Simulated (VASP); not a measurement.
## Tl: single point with PBE

Crystal: Tl.

```
Tl
1.0
     1.78105    1.02829    8.24042
    -1.78105    1.02829    8.24042
     0.00000   -2.05658    8.24042
Tl
3
Direct
  0.77906 0.77906 0.77906
  0.22094 0.22094 0.22094
  0.00000 0.00000 0.00000
```

- Program: VASP 6.6.1
- Task: single point
- Functional: PBE
- Potentials or basis: VASP PAW PBE potentials, release 64 (Tl_d)
- Cutoff: 520 eV
- k mesh: 9 × 9 × 9
- Occupations: fermi-dirac, width 0.05 eV
- Spin: no spin polarisation
- Dipole correction: no
- Further INCAR settings: ALGO = Fast; EDIFF = 1e-06; NBANDS = 26

```
Pressure               : 1.2 GPa
Largest force          : 0.024 eV/Å
Band gap on the k mesh : zero (an odd number of electrons rules out a gap without spin polarisation)
```

Forces in eV/Å, atoms in the order of the input:
```
Tl   0.000  0.000 -0.024
Tl   0.000  0.000  0.024
Tl   0.000  0.000  0.000
```

Stress tensor (GPa, compression positive):
```
1.02 0.00 0.00
0.00 1.02 0.00
0.00 0.00 1.49
```

Levels at points of the mesh, in eV from the Fermi level:
| k point | band 17 | band 18 | band 19 | band 20 | band 21 | band 22 |
| --- | --- | --- | --- | --- | --- | --- |
| (0.00, 0.00, 0.00) | -7.27 | -7.12 | 0.96 | 1.05 | 7.59 | 7.59 |

Run time: 17 min on 1 thread of Oxide Virtual Turin-like Processor, on a shared host, peak memory 0.61 GiB.

Caveat: spin-orbit coupling is left out, which moves the levels of the heavy elements.
